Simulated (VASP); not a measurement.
# Cu3O2 (I4/mmm) in VASP: a series of runs

Cu3O2 is run at these levels: LDA; tasks: single point.

Everything below comes from runs of VASP 6.6.1. Logs are shortened: lines on timing, memory, paths and dates and some standing lists are left out, and cuts for length are marked.

## 1. The cell of the first run

The structure is tetragonal, space group I4/mmm (No. 139). The conventional cell has a = 3.949 Å, b = 3.949 Å, c = 7.751 Å, α = 90.00°, β = 90.00°, γ = 90.00°. Cu (site symmetry -4m2) has 2 O at 1.94 Å within 2.6 Å. Cu (site symmetry 4/mmm) has 4 O at 1.97 Å within 2.6 Å. Within 2.6 Å of O (site symmetry mmm) lie 4 Cu at 1.94 to 1.97 Å.

## 2. Single point, LDA

INCAR reads:

```
SYSTEM = Cu3O2
PREC = Accurate
ENCUT = 520
EDIFF = 1E-7
ISMEAR = 0
SIGMA = 0.15
LREAL = .False.
LASPH = .True.
NELM = 80
ALGO = Normal
ISIF = 2
LWAVE = .False.
LCHARG = .False.
GGA = CA
NBANDS = 30
```

KPOINTS reads:

```
regular mesh
0
Gamma
  14 14 14
  0 0 0
```

POSCAR reads:

```
Cu3O2
1.0
   -1.9745500000      1.9745500000      3.8755500000
    1.9745500000     -1.9745500000      3.8755500000
    1.9745500000      1.9745500000     -3.8755500000
Cu O
3 2
Direct
    0.2500000000      0.7500000000      0.5000000000
    0.7500000000      0.2500000000      0.5000000000
    0.0000000000      0.0000000000      0.0000000000
    0.0000000000      0.5000000000      0.5000000000
    0.5000000000      0.0000000000      0.5000000000
```

Potentials or basis: VASP PAW LDA potentials, release 64 (Cu, O).

On the command line:

```console
$ cat potpaw_LDA.64/Cu/POTCAR potpaw_LDA.64/O/POTCAR > POTCAR
$ mpirun -np 1 vasp_std > vasp.out
```

OUTCAR:

```text
SYSTEM = Cu3O2
   PREC = Accurate
   ENCUT = 520
   EDIFF = 1E-7
   ISMEAR = 0
   LREAL = .False.
   LASPH = .True.
   NELM = 80
   ISIF = 2
   GGA = CA

 ion  position               nearest neighbor table
   1  0.250  0.750  0.500-   4 1.94   5 1.94   3 2.77   3 2.77   3 2.77   3 2.77   2 2.79   2 2.79
                             2 2.79   2 2.79
   2  0.750  0.250  0.500-   4 1.94   5 1.94   3 2.77   3 2.77   3 2.77   3 2.77   1 2.79   1 2.79
                             1 2.79   1 2.79
   3  0.000  0.000  0.000-   4 1.97   5 1.97   4 1.97   5 1.97   2 2.77   1 2.77   1 2.77   2 2.77
                             2 2.77   1 2.77   1 2.77   2 2.77
   4  0.000  0.500  0.500-   1 1.94   2 1.94   3 1.97   3 1.97
   5  0.500  0.000  0.500-   1 1.94   2 1.94   3 1.97   3 1.97

  LATTYP: Found a body centered tetragonal cell.
 ALAT       =     3.9491000000
 C/A-ratio  =     1.9627510066

  Lattice vectors:

 A1 = (  -1.9745500000,   1.9745500000,   3.8755500000)
 A2 = (   1.9745500000,  -1.9745500000,   3.8755500000)
 A3 = (   1.9745500000,   1.9745500000,  -3.8755500000)

Analysis of symmetry for initial positions (statically):
=====================================================================
 Subroutine PRICEL returns:
 Original cell was already a primitive cell.

 Routine SETGRP: Setting up the symmetry group for a
 body centered tetragonal supercell.

 Subroutine GETGRP returns: Found 16 space group operations
 (whereof 16 operations were pure point group operations)
 out of a pool of 16 trial point group operations.

The static configuration has the point symmetry D_4h.

Analysis of symmetry for dynamics (positions and initial velocities):
=====================================================================
 Subroutine PRICEL returns:
 Original cell was already a primitive cell.

 Routine SETGRP: Setting up the symmetry group for a
 body centered tetragonal supercell.

 Subroutine GETGRP returns: Found 16 space group operations
 (whereof 16 operations were pure point group operations)
 out of a pool of 16 trial point group operations.

The dynamic configuration has the point symmetry D_4h.

 Subroutine INISYM returns: Found 16 space group operations
 (whereof 16 operations are pure point group operations),
 and found     1 'primitive' translations

----------------------------------------------------------------------------------------

                                     Primitive cell

  volume of cell :      60.4407

[... 97 lines left out ...]
   NSW    =      0    number of steps for IOM
   IBRION =     -1    ionic relax: 0-MD 1-quasi-New 2-CG
   NFREE  =      0    steps in history (QN), initial steepest desc. (CG)
   ISIF   =      2    stress and relaxation
   ISYM   =      2    0-nonsym 1-usesym 2-fastsym
   POTIM  = 0.5000    time-step for ionic-motion
   TEBEG  =    0.0;   TEEND  =   0.0 temperature during run
   PSTRESS=    0.0 pullay stress
   NELECT =      45.0000    total number of electrons
   NUPDOWN=      -1.0000    fix difference up-down
   EMIN   =  10.00;   EMAX   =-10.00  energy-range for DOS
   EFERMI =   0.00;   METHOD = LEGACY
   ISMEAR =     0;   SIGMA  =   0.15  broadening in eV -4-tet -1-fermi 0-gaus
   EFERMI_NEDOS =   21; number of points for ismear=-14 and -15
   IALGO  =     38    algorithm
   IMIX   =      4    mixing-type and parameters
     AMIX     =   0.40;   BMIX     =  1.00
     AMIX_MAG =   1.60;   BMIX_MAG =  1.00
  volume/ion in A,a.u.               =      12.09        81.57
  Fermi-wavevector in a.u.,A,eV,Ry     =   1.483779  2.803935 29.954576  2.201599
  Thomas-Fermi vector in A             =   2.597398
   LORBIT       =      0    0 simple, 1 ext, 2 COOP (PROOUT), +10 PAW based schemes
   GGA     = CA    functional components
   LHFCALC =     F    Hartree Fock is set to
   AEXX    =    0.0000 exact exchange contribution
   IVDW    =     0    specifies the selected vdW correction
   LEPSILON=     F    determine dielectric tensor
   LRPA    =     F    only Hartree local field effects (RPA)
 non-spin polarized calculation
 Gauss-broadening in eV      SIGMA  =   0.15
  energy-cutoff  :      520.00
  volume of cell :       60.44
 maximum number of plane-waves:      1670
   NGX = 17   NGY = 17   NGZ = 17

 number of electron      45.0000023 magnetization

 Free energy of the ion-electron system (eV)
  ---------------------------------------------------
  ext. energy  EPLUGINS =         0.00000000
  ---------------------------------------------------
  free energy    TOTEN  =       -26.73974116 eV

  energy without entropy =      -26.72039360  energy(sigma->0) =      -26.73006738

 E-fermi :   3.9560     XC(G=0): -11.6733

 val. band max:        3.9541716895   @ k =  -0.2857   0.3571   0.1429
 cond. band min:       3.9591537341   @ k =   0.3571   0.0714   0.0714
 fundamental gap:      0.0049820446
 Fermi energy:         3.9560279867

 k-point     1 :       0.0000    0.0000    0.0000
  band No.  band energies     occupation
      1     -14.5684      2.00000
      2     -13.2649      2.00000
      3      -1.8125      2.00000
      4      -1.2644      2.00000
      5      -1.2644      2.00000
      6      -0.9431      2.00000
[... 781 lines left out ...]
     29      14.0395      0.00000
     30      15.1985      0.00000

 [... further k-points ...]

------------------------ aborting loop because EDIFF is reached ----------------------------------------

  FORCE on cell =-STRESS in cart. coord.  units (eV):
  Direction    XX          YY          ZZ          XY          YZ          ZX
  --------------------------------------------------------------------------------------
  -------------------------------------------------------------------------------------
  Total       -2.9836783     -2.9836783    -11.9979257      0.0000000      0.0000000      0.0000000
  in kB      -79.0920761    -79.0920761   -318.0439548      0.0000000      0.0000000      0.0000000
  external PRESSURE =    -158.7427023 kB  Pullay stress =       0.0000000 kB

 VOLUME and BASIS-vectors are now :
 -----------------------------------------------------------------------------
  energy-cutoff  :      520.00
  volume of cell :       60.44
      direct lattice vectors                 reciprocal lattice vectors
    -1.974550000  1.974550000  3.875550000     0.000000000  0.253222253  0.129013946
     1.974550000 -1.974550000  3.875550000     0.253222253  0.000000000  0.129013946
     1.974550000  1.974550000 -3.875550000     0.253222253  0.253222253  0.000000000

 POSITION                                       TOTAL-FORCE (eV/Angst)
 -----------------------------------------------------------------------------------
      1.97455     -0.00000      1.93778        -0.000000     -0.000000      0.000000
     -0.00000      1.97455      1.93778         0.000000      0.000000     -0.000000
      0.00000      0.00000      0.00000        -0.000000     -0.000000     -0.000000
      1.97455      0.00000      0.00000        -0.000000     -0.000000     -0.000000
      0.00000      1.97455      0.00000        -0.000000     -0.000000     -0.000000
 -----------------------------------------------------------------------------------
    total drift:                                0.000000      0.000000      0.000000

  FREE ENERGIE OF THE ION-ELECTRON SYSTEM (eV)
  ---------------------------------------------------
  free  energy   TOTEN  =       -26.7397411579 eV

  energy  without entropy=      -26.7203935992  energy(sigma->0) =      -26.73006738
```

stdout:

```text
POSCAR found type information on POSCAR CuO
 POSCAR found :  2 types and       5 ions
 scaLAPACK will be used
 LDA part: xc-table for (Slater(with rela. corr.)+CA(PZ))
 , standard interpolation
 POSCAR, INCAR and KPOINTS ok, starting setup
 FFT: planning ... GRIDC
 FFT: planning ... GRID_SOFT
 FFT: planning ... GRID
 WAVECAR not read
 entering main loop
```

It took 11 min on 1 thread of Intel Xeon Platinum 8375C at 2.90GHz (Ice Lake), shared host; peak memory 0.44 GiB.

Results:

```yaml
Free_energy: -26.7397 eV
Pressure: -15.9 GPa
Band_gap_on_the_k_mesh: zero (an odd number of electrons rules out a gap without spin polarisation)
```

Caveat: the stress differs along the axes, from -32 to -8 GPa. With open d or f shells a metallic result of LDA can be an artefact of self-interaction; +U or a hybrid may open a gap.

## 3. Single point, LDA

This run uses another cell than the first one, of 11.56 Å³/atom.

INCAR reads:

```
SYSTEM = Cu3O2
PREC = Accurate
ENCUT = 520
EDIFF = 1E-7
ISMEAR = 0
SIGMA = 0.15
LREAL = .FALSE.
LASPH = .TRUE.
NELM = 60
ALGO = Normal
ISIF = 2
LWAVE = .FALSE.
LCHARG = .FALSE.
GGA = CA
NBANDS = 30
```

KPOINTS reads:

```
Automatic mesh
0
G
  14 14 14
  0 0 0
```

Edit POSCAR of step 2 so:

```diff
@@ -2,5 +2,5 @@
 1.0
-   -1.9745500000      1.9745500000      3.8755500000
-    1.9745500000     -1.9745500000      3.8755500000
-    1.9745500000      1.9745500000     -3.8755500000
+   -1.9550019901      1.9550019901      3.7799000000
+    1.9550019901     -1.9550019901      3.7799000000
+    1.9550019901      1.9550019901     -3.7799000000
 Cu O
```

Potentials or basis: VASP PAW LDA potentials, release 64 (Cu, O).

On the command line:

```console
$ cat potpaw_LDA.64/Cu/POTCAR potpaw_LDA.64/O/POTCAR > POTCAR
$ mpirun -np 1 vasp_std > vasp.out
```

Wall time 5.8 min (1 thread of Intel Xeon 6975P-C (Granite Rapids), shared host); peak memory 0.43 GiB.

It converged, with:

- Free energy: -27.0364 eV
- Pressure: -10.4 GPa
- Band gap on the k mesh: zero (an odd number of electrons rules out a gap without spin polarisation)

Stress tensor (GPa, compression positive):
```
 -3.96   0.00   0.00
  0.00  -3.96   0.00
  0.00   0.00 -23.18
```

Levels at points of the mesh, in eV from the Fermi level:
```
           k point  band 20  band 21  band 22  band 23  band 24  band 25  band 26  band 27
(0.00, 0.00, 0.00)    -1.43    -0.98    -0.98     0.20     0.35     5.17     5.17     7.07
(0.50, 0.00, 0.00)    -1.39    -1.02    -0.55    -0.26     2.50     2.97     8.22     8.40
(0.50, 0.50, 0.00)    -0.60    -0.35    -0.24     0.29     1.57     3.48     3.50     7.18
(0.50, 0.50, 0.50)    -1.43    -1.37    -0.44    -0.44     3.65     4.19     6.27     6.27
```

Caveat: the stress differs along the axes, from -23 to -4 GPa. With open d or f shells a metallic result of LDA can be an artefact of self-interaction; +U or a hybrid may open a gap.

## 4. Single point, LDA

This run uses another cell than the first one, of 11.61 Å³/atom.

INCAR reads:

```
SYSTEM = Cu3O2
  PREC = Accurate
  ENCUT = 520
  EDIFF = 1E-6
  ISMEAR = 0
  SIGMA = 0.15
  LREAL = .False.
  LASPH = .True.
  NELM = 100
  ALGO = Normal
  ISIF = 2
  LWAVE = .False.
  LCHARG = .False.
  GGA = CA
  NBANDS = 30
```

KPOINTS reads:

```
Automatic mesh
0
Gamma
  14 14 14
  0 0 0
```

Edit POSCAR of step 3 so:

```diff
@@ -2,5 +2,5 @@
 1.0
-   -1.9550019901      1.9550019901      3.7799000000
-    1.9550019901     -1.9550019901      3.7799000000
-    1.9550019901      1.9550019901     -3.7799000000
+   -1.9354500000      1.9354500000      3.8755500000
+    1.9354500000     -1.9354500000      3.8755500000
+    1.9354500000      1.9354500000     -3.8755500000
 Cu O
```

On the command line:

```console
$ cat potpaw_LDA.64/Cu/POTCAR potpaw_LDA.64/O/POTCAR > POTCAR
$ mpirun -np 1 vasp_std > vasp.out
```

Wall time 5.3 min (1 thread of Intel Xeon 6975P-C (Granite Rapids), shared host); peak memory 0.43 GiB.

It converged, with:

```yaml
Free_energy: -26.8221 eV
Pressure: -12.2 GPa
Band_gap_on_the_k_mesh: zero (an odd number of electrons rules out a gap without spin polarisation)
```

Stress tensor (GPa, compression positive):
```
 -3.43   0.00   0.00
  0.00  -3.43   0.00
  0.00   0.00 -29.89
```

Levels at points of the mesh, in eV from the Fermi level:
```csv
k point,band 20,band 21,band 22,band 23,band 24,band 25,band 26,band 27
"(0.00, 0.00, 0.00)",-1.37,-1.04,-1.04,-0.02,0.31,5.19,5.19,7.10
"(0.50, 0.00, 0.00)",-1.40,-1.06,-0.52,-0.28,2.25,2.74,8.07,8.51
"(0.50, 0.50, 0.00)",-0.65,-0.28,-0.23,0.25,1.72,3.32,3.35,6.80
"(0.50, 0.50, 0.50)",-1.40,-1.37,-0.50,-0.50,3.72,3.82,6.20,6.20
```

Caveat: the stress differs along the axes, from -30 to -3 GPa.

## 5. Single point, LDA

This run uses another cell than the first one, of 11.64 Å³/atom.

INCAR reads:

```
PREC = Accurate
ENCUT = 520
EDIFF = 1E-6
ISMEAR = 0
SIGMA = 0.15
LREAL = F
LASPH = T
NELM = 60
ALGO = Normal
ISIF = 2
LWAVE = F
LCHARG = F
NBANDS = 30
```

KPOINTS reads:

```
regular mesh
0
Gamma
  14 14 14
```

Edit POSCAR of step 4 so:

```diff
@@ -2,5 +2,5 @@
 1.0
-   -1.9354500000      1.9354500000      3.8755500000
-    1.9354500000     -1.9354500000      3.8755500000
-    1.9354500000      1.9354500000     -3.8755500000
+   -2.0136500000      2.0136500000      3.5884925292
+    2.0136500000     -2.0136500000      3.5884925292
+    2.0136500000      2.0136500000     -3.5884925292
 Cu O
```

On the command line:

```console
$ cat potpaw_LDA.64/Cu/POTCAR potpaw_LDA.64/O/POTCAR > POTCAR
$ mpirun -np 1 vasp_std > vasp.out
```

Wall time 5.2 min (1 thread of Intel Xeon 6975P-C (Granite Rapids), shared host); peak memory 0.43 GiB.

It converged, with:

- Free energy: -27.1869 eV
- Pressure: -4.8 GPa
- Band gap on the k mesh: zero (an odd number of electrons rules out a gap without spin polarisation)

Stress tensor (GPa, compression positive):
```
-5.95  0.00  0.00
 0.00 -5.95  0.00
 0.00  0.00 -2.64
```

Levels at points of the mesh, in eV from the Fermi level:
```
           k point  band 19  band 20  band 21  band 22  band 23  band 24  band 25  band 26  band 27  band 28
(0.00, 0.00, 0.00)    -1.74    -1.60    -0.77    -0.77     0.38     0.67     5.15     5.15     6.97     7.33
(0.50, 0.00, 0.00)    -1.55    -1.35    -0.93    -0.58    -0.21     3.01     3.39     8.09     8.30     8.41
(0.50, 0.50, 0.00)    -1.59    -0.47    -0.45    -0.26     0.44     1.23     3.72     3.84     7.96     9.37
(0.50, 0.50, 0.50)    -1.85    -1.60    -1.32    -0.27    -0.27     3.32     4.93     6.37     6.37     7.22
```

Caveat: the cell stands under tension.

## 6. Overview

| cell | gap on the mesh (eV) | pressure (GPa) |
| --- | --- | --- |
| a = 4.777 Å, angles 131.2, 131.2, 71.5°, 5 atoms | none | -15.9 |
| a = 4.683 Å, angles 130.7, 130.7, 72.4°, 5 atoms | none | -10.4 |
| a = 4.745 Å, angles 131.9, 131.9, 70.5°, 5 atoms | none | -12.2 |
| a = 4.581 Å, angles 127.8, 127.8, 76.9°, 5 atoms | none | -4.8 |

Alike in all rows: task single point; level LDA; potentials or basis VASP PAW LDA potentials, release 64 (Cu, O); no spin polarisation; k mesh 14 × 14 × 14; cutoff (eV) 520; smearing gaussian 0.15 eV.

Caveats: the stress differs along the axes, from -32 to -8 GPa (at least some runs); the stress differs along the axes, from -23 to -4 GPa (at least some runs); the stress differs along the axes, from -30 to -3 GPa (at least some runs); the cell stands under tension (at least some runs).

Total energies depend on the potentials used, so only differences within one code and one set of settings carry meaning.
